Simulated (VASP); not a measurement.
# Si2PbO3 (P-3m1) in VASP: a series of runs, part 2 of 2

VASP 6.6.1.

**4. Relaxation of cell and atoms, PBE**

This run uses another cell than the first one, of 12.09 Å³/atom.

Input file INCAR:

```
  ALGO = Normal
  EDIFF = 1E-7
  EDIFFG = -0.04
  ENCUT = 600
  GGA = PE
  GGA_COMPAT = False
  IBRION = 2
  ISIF = 3
  ISMEAR = 0
  LASPH = True
  LCHARG = False
  LREAL = False
  LWAVE = False
  NELM = 120
  NELMIN = 4
  NSW = 90
  PREC = Accurate
  SIGMA = 0.1
```

Input file KPOINTS:

```
k-points
0
Gamma
  6 6 2
```

Input file POSCAR:

```
Si2PbO3
1.0
    3.2699425400      0.0000000000      0.0000000000
   -1.6349712700      2.8318533100      0.0000000000
    0.0000000000      0.0000000000      7.8342079400
Si Pb O
2 1 3
Direct
    0.6666666700      0.3333333300      0.1093138100
    0.3333333300      0.6666666700      0.8906861900
    0.0000000000      0.0000000000      0.5000000000
    0.0000000000      0.0000000000      0.0000000000
    0.3333333300      0.6666666700      0.2186276200
    0.6666666700      0.3333333300      0.7813723800
```

Potentials or basis: VASP PAW PBE potentials, release 64 (Si, Pb_d, O).

The run is started by

```sh
cat potpaw_PBE.64/Si/POTCAR potpaw_PBE.64/Pb_d/POTCAR potpaw_PBE.64/O/POTCAR > POTCAR
mpirun -np 1 vasp_std > vasp.out
```

OUTCAR:

```text
EDIFF = 1E-7
   EDIFFG = -0.04
   ENCUT = 600
   GGA = PE
   IBRION = 2
   ISIF = 3
   ISMEAR = 0
   LASPH = True
   LREAL = False
   NELM = 120
   NELMIN = 4
   NSW = 90
   PREC = Accurate

 ion  position               nearest neighbor table
   1  0.667  0.333  0.109-   5 2.07   4 2.07   5 2.07   4 2.07   4 2.07   5 2.07   2 2.55   2 2.55
                             2 2.55   3 3.60   3 3.60   3 3.60
   2  0.333  0.667  0.891-   6 2.07   4 2.07   6 2.07   4 2.07   4 2.07   6 2.07   1 2.55   1 2.55
                             1 2.55   3 3.60   3 3.60   3 3.60
   3  0.000  0.000  0.500-   5 2.90   6 2.90   6 2.90   5 2.90   6 2.90   5 2.90   1 3.60   2 3.60
                             2 3.60   1 3.60   1 3.60   2 3.60
   4  0.000  0.000  0.000-   1 2.07   2 2.07   1 2.07   2 2.07   1 2.07   2 2.07
   5  0.333  0.667  0.219-   1 2.07   1 2.07   1 2.07   3 2.90   3 2.90   3 2.90
   6  0.667  0.333  0.781-   2 2.07   2 2.07   2 2.07   3 2.90   3 2.90   3 2.90

  LATTYP: Found a hexagonal cell.
 ALAT       =     3.2699425400
 C/A-ratio  =     2.3958243438

  Lattice vectors:

 A1 = (   3.2699425400,   0.0000000000,   0.0000000000)
 A2 = (  -1.6349712700,   2.8318533100,   0.0000000000)
 A3 = (   0.0000000000,   0.0000000000,   7.8342079400)

Analysis of symmetry for initial positions (statically):
=====================================================================
 Subroutine PRICEL returns:
 Original cell was already a primitive cell.

 Routine SETGRP: Setting up the symmetry group for a
 hexagonal supercell.

 Subroutine GETGRP returns: Found 12 space group operations
 (whereof 12 operations were pure point group operations)
 out of a pool of 24 trial point group operations.

The static configuration has the point symmetry D_3d.

Analysis of symmetry for dynamics (positions and initial velocities):
=====================================================================
 Subroutine PRICEL returns:
 Original cell was already a primitive cell.

 Routine SETGRP: Setting up the symmetry group for a
 hexagonal supercell.

 Subroutine GETGRP returns: Found 12 space group operations
[... 124 lines left out ...]
   LORBIT       =      0    0 simple, 1 ext, 2 COOP (PROOUT), +10 PAW based schemes
   GGA     = PE    functional components
   LHFCALC =     F    Hartree Fock is set to
   AEXX    =    0.0000 exact exchange contribution
   IVDW    =     0    specifies the selected vdW correction
   LEPSILON=     F    determine dielectric tensor
   LRPA    =     F    only Hartree local field effects (RPA)
 conjugate gradient relaxation of ions
 non-spin polarized calculation
 Gauss-broadening in eV      SIGMA  =   0.10
  energy-cutoff  :      600.00
  volume of cell :       72.54
 maximum number of plane-waves:      2456
 NGX is ok and might be reduce to    28

--------------------------------------- Ionic step        1  -------------------------------------------

 number of electron      39.9999989 magnetization

 Free energy of the ion-electron system (eV)
  ---------------------------------------------------
  ext. energy  EPLUGINS =         0.00000000
  ---------------------------------------------------
  free energy    TOTEN  =       -32.05390161 eV

  energy without entropy =      -32.05019970  energy(sigma->0) =      -32.05205066

------------------------ aborting loop because EDIFF is reached ----------------------------------------

  FORCE on cell =-STRESS in cart. coord.  units (eV):
  Direction    XX          YY          ZZ          XY          YZ          ZX
  --------------------------------------------------------------------------------------
  -------------------------------------------------------------------------------------
  Total        3.3522357      3.3522357     13.2253484      0.0000000      0.0000000      0.0000000
  in kB       74.0353543     74.0353544    292.0866681      0.0000000      0.0000000      0.0000000
  external PRESSURE =     146.7191256 kB  Pullay stress =       0.0000000 kB
[... 101 lines left out ...]
  FREE ENERGIE OF THE ION-ELECTRON SYSTEM (eV)
  ---------------------------------------------------
  free  energy   TOTEN  =       -33.5080335566 eV

  energy  without entropy=      -33.5079579063  energy(sigma->0) =      -33.50799573

[... ionic steps 4 to 14 ...]

--------------------------------------- Ionic step       15  -------------------------------------------

 number of electron      40.0000007 magnetization

------------------------ aborting loop because EDIFF is reached ----------------------------------------
[... 75 lines left out ...]
--------------------------------------- Ionic step       17  -------------------------------------------

 number of electron      40.0000006 magnetization

 Free energy of the ion-electron system (eV)
  ---------------------------------------------------
  ext. energy  EPLUGINS =         0.00000000
  ---------------------------------------------------
  free energy    TOTEN  =       -34.36545851 eV

  energy without entropy =      -34.35161312  energy(sigma->0) =      -34.35853582

 E-fermi :   7.7701     XC(G=0): -10.4764

 val. band max:        7.7596507377   @ k =   0.1667   0.1667   0.5000
 cond. band min:       7.8138727501   @ k =   0.3333   0.0000   0.5000
 fundamental gap:      0.0542220123
 Fermi energy:         7.7700985475

 k-point     1 :       0.0000    0.0000    0.0000
  band No.  band energies     occupation
      1     -15.0349      2.00000
      2     -14.3124      2.00000
      3     -12.7124      2.00000
      4      -9.5975      2.00000
      5      -9.3672      2.00000
      6      -9.3672      2.00000
[... 400 lines left out ...]
  FREE ENERGIE OF THE ION-ELECTRON SYSTEM (eV)
  ---------------------------------------------------
  free  energy   TOTEN  =       -34.3654585101 eV

  energy  without entropy=      -34.3516131203  energy(sigma->0) =      -34.35853582

 reached required accuracy - stopping structural energy minimisation
```

CONTCAR:

```text
Si2PbO3
   1.00000000000000
     3.1003652633909122   -0.0000000000000000    0.0000000000000000
    -1.5501826316954561    2.6849950803158795   -0.0000000000000000
    -0.0000000000000000   -0.0000000000000002   10.2979032503096732
  Si              Pb              O
     2     1     3
Direct
     0.6666666699999979    0.3333333300000021    0.1286476678973522
     0.3333333300000021    0.6666666699999979    0.8713523321026478
     0.0000000000000000    0.0000000000000000    0.5000000000000000
     0.0000000000000000    0.0000000000000000    0.0000000000000000
     0.3333333300000021    0.6666666699999979    0.1968340729917082
     0.6666666699999979    0.3333333300000021    0.8031659270082918

  0.00000000E+00  0.00000000E+00  0.00000000E+00
  0.00000000E+00  0.00000000E+00  0.00000000E+00
  0.00000000E+00  0.00000000E+00  0.00000000E+00
  0.00000000E+00  0.00000000E+00  0.00000000E+00
  0.00000000E+00  0.00000000E+00  0.00000000E+00
  0.00000000E+00  0.00000000E+00  0.00000000E+00
```

It took 10 min on 1 thread of Intel Xeon 8481C, shared host; peak memory 0.24 GiB.

What came out:

* Free energy: -34.3655 eV
* Relaxed volume: 14.29 Å³/atom
* Relaxed cell: a = 3.100 Å, b = 3.100 Å, c = 10.298 Å, α = 90.00°, β = 90.00°, γ = 120.00°
* Space group after relaxing (to 0.1 Å): P-3m1 (No. 164)
* Energy gained by relaxing: 385.3 meV/atom
* Ionic steps: 17
* Pressure after relaxing: -0.2 GPa
* Largest force after relaxing: 0.011 eV/Å
* Band gap on the k mesh: zero (bands 20 and 21 overlap by 1.08 eV)

Forces in eV/Å, atoms in the order of the input:
```
Si   0.000  0.000  0.007
Si   0.000  0.000 -0.007
Pb   0.000  0.000  0.000
O    0.000  0.000  0.000
O    0.000  0.000 -0.011
O    0.000  0.000  0.011
```

The path:
```csv
step,energy change (eV),largest force (eV/Å),pressure (GPa),volume (Å³)
1,0.0000,3.4291,14.67,72.54
2,-1.4269,1.0097,-5.87,84.64
3,-1.4541,0.6726,-8.39,87.20
4,-2.0978,0.3958,-1.85,82.46
5,-2.1114,0.6054,-0.65,81.74
6,-2.1534,0.2857,0.60,81.14
7,-2.1667,0.2887,1.83,80.60
8,-2.1956,0.3619,-0.07,82.37
9,-2.2025,0.4414,-1.53,83.83
10,-2.2258,0.4348,-1.33,84.04
11,-2.2825,0.3049,-0.41,84.58
12,-2.1844,0.8113,2.31,85.43
13,-2.2937,0.1725,0.13,84.77
14,-2.3047,0.1278,0.13,85.04
15,-2.3112,0.0636,0.15,85.45
16,-2.3113,0.0586,0.16,85.48
17,-2.3116,0.0108,-0.15,85.72
```

Final structure:
```xyz
6
Lattice="3.1004 0.0000 0.0000 -1.5502 2.6850 0.0000 0.0000 0.0000 10.2979" Properties=species:S:1:pos:R:3 pbc="T T T"
Si    1.5502    0.8950    1.3248
Si    0.0000    1.7900    8.9731
Pb    0.0000    0.0000    5.1490
O     0.0000    0.0000    0.0000
O     0.0000    1.7900    2.0270
O     1.5502    0.8950    8.2709
```

Levels at points of the mesh, in eV from the Fermi level:
| k point | band 18 | band 19 | band 20 | band 21 | band 22 | band 23 |
| --- | --- | --- | --- | --- | --- | --- |
| (0.00, 0.00, 0.00) | -5.15 | -2.79 | -1.92 | -0.26 | 0.49 | 4.46 |
| (0.50, 0.00, 0.00) | -4.91 | -3.59 | -1.51 | 1.04 | 1.44 | 1.93 |
| (0.00, 0.00, 0.50) | -4.68 | -3.56 | -0.97 | -0.85 | 0.57 | 4.46 |
| (0.50, 0.00, 0.50) | -4.73 | -3.69 | -1.59 | 1.21 | 1.58 | 1.80 |

Caveat: the k points lie up to 0.39 Å⁻¹ apart in the final cell, too coarse for converged energies and pressures of a metal; the volume moved by over 15 % at a fixed basis, so the end points are rough; spin-orbit coupling is left out, which moves the levels of the heavy elements.

**5. Summary**

```csv
cell,k mesh,gap on the mesh (eV),pressure (GPa),relaxed volume (Å³/atom),largest force (eV/Å)
"relaxed from a = 3.074, b = 3.074, c = 12.571 Å, angles 90.0, 90.0, 120.0°, 6 atoms, atomic positions A",12 × 12 × 4,none,0.0,17.23,0.01
"relaxed from a = 3.081, b = 3.081, c = 13.313 Å, angles 90.0, 90.0, 120.0°, 6 atoms, atomic positions B",12 × 12 × 4,none,0.0,18.24,0.01
"relaxed from a = 3.270, b = 3.270, c = 7.834 Å, angles 90.0, 90.0, 120.0°, 6 atoms, atomic positions C",6 × 6 × 2,none,-0.2,14.29,0.01
```

Alike in all rows: task relaxation of cell and atoms; level PBE; potentials or basis VASP PAW PBE potentials, release 64 (Si, Pb_d, O); no spin polarisation; cutoff (eV) 600; smearing gaussian 0.1 eV.

Caveats: some runs use coarse meshes; spin-orbit coupling is left out, which moves the levels of the heavy elements; the volume moved by over 15 % at a fixed basis, so the end points are rough (at least some runs).

Total energies depend on the potentials used, so only differences within one code and one set of settings carry meaning.

The gap in the log of VASP goes by the Fermi energy; the results here count the filled bands.